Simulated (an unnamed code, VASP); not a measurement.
# One calculation of P, two programs

```
P
1.0
     3.03680    0.00000    0.00000
     0.00000    3.03680    0.00000
     0.00000    0.00000    2.02532
P
1
Direct
  0.00000 0.00000 0.00000
```

Alike in both runs: task relaxation of cell and atoms; functional PBE; k mesh 6 × 6 × 8; occupations gaussian, width 0.1 eV; no spin polarisation.

```csv
,VASP,unnamed code
version,VASP 6.6.1,unnamed code
potentials or method,"VASP PAW PBE potentials, release 64 (P), cutoff 600 eV","scalar-relativistic, plane waves, PAW"
valence electrons in the cell,5,5
```

The unnamed code gave:

```
gap on the k mesh at the Fermi level, each at its own relaxed structure (eV) : none
relaxed volume (Å³/atom)                                                     : 14.61
relaxed length of the cell vector where the two differ most in proportion (Å)              : 2.464
```

Task: Which values does VASP return?

Result: gap on the k mesh at the Fermi level, each at its own relaxed structure (eV): none; relaxed volume (Å³/atom): 14.60; relaxed length of the cell vector where the two differ most in proportion (Å): 2.461.

A gap of «none» marks a metal or a gap that the smearing closes.

The k mesh is coarse, so the values compare programs but aren't converged. Noted on VASP's run: the volume moved by over 15 %.

Time and hardware:

- unnamed code: 21 s of wall time on 1 thread of an Intel Xeon at 2.5 GHz (Skylake/Cascade Lake), started by `dft run input.yaml --threads 1 --pin off --max-ram 2560MiB --backend cpu --events-out ev --progress --plain --runs-dir out`.

Each time is that of a single run on a shared host, so it is rough. The unnamed code's time covers its whole relaxation, of 13 steps. The unnamed code was a development build.
